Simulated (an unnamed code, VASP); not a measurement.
## One calculation of W3O, two programs

The input INCAR:

```
SYSTEM = W3O
ALGO     = Normal         ! electronic algorithm
DIPOL    = 0.5 0.5 0.344
EDIFF    = 1E-6           ! SCF threshold, eV
ENCUT    = 520            ! plane-wave cutoff, eV
GGA      = PE             ! functional
GGA_COMPAT= .FALSE.      
IDIPOL   = 3            
ISIF     = 2              ! what is computed and relaxed
ISMEAR   = 0              ! smearing method
ISYM     = 0            
LASPH    = .TRUE.         ! aspherical terms in the spheres
LCHARG   = .TRUE.         ! write CHGCAR
LDIPOL   = .TRUE.       
LELF     = .TRUE.         ! ELF
LREAL    = .FALSE.        ! projectors in reciprocal space
LVACPOTAV= .TRUE.       
LVHAR    = .TRUE.       
LWAVE    = .FALSE.        ! write WAVECAR
NBANDS   = 32             ! bands
NELM     = 120            ! most SCF steps
NELMDL   = -8           
PREC     = Accurate       ! precision mode
SIGMA    = 0.1            ! smearing width, eV
```

File KPOINTS:

```
k-points
0
G
  9 9 1
  0 0 0
```

The input POSCAR:

```
W3O
1.0
    2.8547213223      0.0000000000      0.0000000000
    0.0000000000      2.8547213223      0.0000000000
    0.0000000000      0.0000000000     19.4446428902
W O
3 1
Direct
    0.5000000000      0.5000000000      0.2057121863
    0.0000000000      0.0000000000      0.3071173012
    0.5000000000      0.5000000000      0.4085774645
    1.0000000000      1.0000000000      0.4541265337
```

Input for the unnamed code:

```yaml
crystal:
  lattice:
    - [2.8547213222, 0.0, 0.0]
    - [0.0, 2.8547213222, 0.0]
    - [0.0, 0.0, 19.4446428368]
  atoms:
    - { symbol: W, position: [0.5, 0.5, 0.2057121868] }
    - { symbol: W, position: [0.0, 0.0, 0.3071173005] }
    - { symbol: W, position: [0.5, 0.5, 0.4085774629] }
    - { symbol: O, position: [1.0, 1.0, 0.4541265332] }
kpoints:
  mp_grid: { grid: [9, 9, 1] }
hamiltonian:
  xc: pbe
  pseudopotentials: { kind: paw, paw: { folder: soft_1 } }
scf:
  occupations: { method: gaussian, width: 0.1 }
  algorithm: direct_min
output:
  forces: true
  eigenvalues: true
efield:
  axis: 3
  dipole_correction: true
  ramp_width: 0.04
```

Alike in both runs: task single point; functional PBE; k mesh 9 × 9 × 1; occupations gaussian, width 0.1 eV; no spin polarisation.

```csv
,VASP,unnamed code
version,VASP 6.6.1,unnamed code
potentials or method,"VASP PAW PBE potentials, release 64 (W_sv, O)","scalar-relativistic, plane waves, PAW"
plane-wave cutoff (eV),520,420
valence electrons in the cell,48,48
```

VASP gave:

| Quantity | Value |
| --- | --- |
| gap on the k mesh at the Fermi level (eV) | none |
| rms of the force components (eV/Å) | 0.464 |

Which values does the unnamed code return?

gap on the k mesh at the Fermi level (eV): none; rms of the force components (eV/Å): 0.468.

Atom by atom the forces differ by 0.024 eV/Å (rms over components). A gap of «none» marks a metal or a gap that the smearing closes.

Spin-orbit coupling is off throughout.

Time and hardware:

- unnamed code: 17 s of wall time on 1 thread of an Arm Neoverse V2, started by `dft run input.yaml --threads 1 --pin off --max-ram 3072MiB --backend cpu --events-out ev --progress --plain --runs-dir out`.

Each time is that of a single run on a host shared with other jobs, which can slow it. A run may also have computed things that aren't shown. The unnamed code was a development build. These times show the scale of the cost.
